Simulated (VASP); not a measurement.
## Al32H (a cell with a defect): single point with PBE

System: Al32H (a cell with a defect).

```xyz
33
Lattice="8.1000 0.0000 0.0000 0.0000 8.1000 0.0000 0.0000 0.0000 8.1000" Properties=species:S:1:pos:R:3 pbc="T T T"
Al    4.0319    0.0059    0.0042
Al    6.0529    2.0092    0.0249
Al    6.0891   -0.0060    2.0116
Al   -0.0205   -0.0110    0.0214
Al    2.0280    2.0118    0.0030
Al    4.0324    4.0503   -0.0067
Al    6.0679    6.0825    0.0201
Al    2.0290    0.0059    2.0065
Al    4.0346    2.0227    2.0092
Al    6.0186    4.0491    2.0817
Al    4.0369   -0.0060    4.0635
Al    6.0914    2.0227    4.0659
Al    6.0941    0.0058    6.0710
Al   -0.1982    4.0243    0.1999
Al    2.0394    6.0878    0.0145
Al   -0.0239    2.0088    2.0477
Al    2.0187    4.0503    2.0074
Al    4.0425    6.0883    2.0171
Al   -0.0030    0.0059    4.0687
Al    2.0499    2.0088    4.0275
Al    4.1074    4.0491    3.9935
Al    6.0835    6.0883    4.0581
Al    2.0464   -0.0110    6.0538
Al    4.0731    2.0092    6.0502
Al    6.0935    4.0503    6.0818
Al   -0.0191    6.0828    2.0329
Al    0.0073    4.0503    4.0678
Al    2.0452    6.0828    4.0422
Al   -0.0020    2.0118    6.0721
Al    2.2242    4.0244    5.8753
Al    4.0581    6.0825    6.0550
Al   -0.0133    6.0878    6.0606
H     1.0126    4.3285    7.0872
```

```
Program                : VASP 6.6.1
Task                   : single point
Functional             : PBE
Potentials or basis    : VASP PAW PBE potentials, release 64 (Al, H)
Cutoff                 : 520 eV
k mesh                 : 2 × 2 × 2
Occupations            : gaussian, width 0.05 eV
Spin                   : no spin polarisation
Dipole correction      : no
Further INCAR settings : LREAL = Auto; ALGO = Normal; EDIFF = 1e-07; NBANDS = 70
```

```json
{
 "Pressure": "1.1 GPa",
 "Largest force": "0.379 eV/Å",
 "Band gap on the k mesh": "zero (an odd number of electrons rules out a gap without spin polarisation)"
}
```

Forces on the atoms (eV/Å):
```
Al  -0.004  0.015  0.009
Al   0.000 -0.028  0.015
Al  -0.009  0.003  0.009
Al   0.013 -0.014 -0.014
Al  -0.012 -0.012 -0.012
Al  -0.013  0.007  0.001
Al   0.014 -0.032  0.005
Al   0.009  0.015 -0.004
Al   0.005 -0.009  0.006
Al  -0.007  0.011  0.007
Al   0.009  0.003 -0.009
Al  -0.004 -0.009 -0.005
Al   0.004  0.015 -0.009
Al   0.007 -0.044 -0.007
Al   0.005 -0.021  0.005
Al  -0.016 -0.027  0.000
Al   0.001  0.007 -0.013
Al   0.019 -0.028  0.018
Al  -0.009  0.014  0.005
Al   0.015 -0.027 -0.001
Al   0.006  0.012 -0.007
Al  -0.018 -0.029 -0.019
Al  -0.013 -0.014  0.014
Al   0.001 -0.028 -0.015
Al   0.012  0.007 -0.001
Al  -0.006 -0.032 -0.015
Al  -0.001  0.007  0.013
Al   0.005 -0.032  0.015
Al   0.013 -0.013  0.012
Al  -0.008 -0.044  0.008
Al  -0.014 -0.032 -0.005
Al  -0.005 -0.021 -0.004
H    0.000  0.379  0.000
```

Stress tensor (GPa, compression positive):
```
 1.21  0.00 -0.75
 0.00  0.88  0.00
-0.75  0.00  1.19
```

Levels at points of the mesh, in eV from the Fermi level:
| k point | band 45 | band 46 | band 47 | band 48 | band 49 | band 50 | band 51 | band 52 |
| --- | --- | --- | --- | --- | --- | --- | --- | --- |
| (0.00, 0.00, 0.00) | -0.32 | 0.41 | 0.44 | 0.45 | 0.49 | 0.56 | 0.62 | 1.02 |
| (0.50, 0.00, 0.00) | -0.21 | -0.06 | -0.05 | -0.01 | 0.01 | 0.05 | 0.07 | 0.18 |
| (0.00, 0.50, 0.00) | -0.43 | -0.10 | -0.04 | -0.02 | 0.06 | 0.07 | 0.10 | 0.12 |
| (0.00, 0.00, 0.50) | -0.21 | -0.05 | -0.05 | -0.01 | 0.01 | 0.05 | 0.07 | 0.18 |
| (0.50, 0.50, 0.00) | -0.10 | -0.08 | -0.08 | -0.04 | 0.74 | 1.07 | 1.08 | 1.15 |
| (0.00, 0.50, 0.50) | -0.10 | -0.08 | -0.08 | -0.04 | 0.74 | 1.07 | 1.08 | 1.15 |
| (0.50, 0.00, 0.50) | -0.40 | -0.08 | -0.08 | -0.04 | 0.86 | 1.11 | 1.16 | 1.17 |
| (0.50, 0.50, 0.50) | -0.41 | -0.41 | -0.40 | -0.39 | -0.38 | -0.37 | -0.36 | -0.35 |

Wall time 9.8 min on 1 thread of Intel Xeon 8481C, on a shared host, peak memory 0.57 GiB.

Caveat: the k points lie up to 0.39 Å⁻¹ apart, too coarse for converged energies and pressures of a metal.
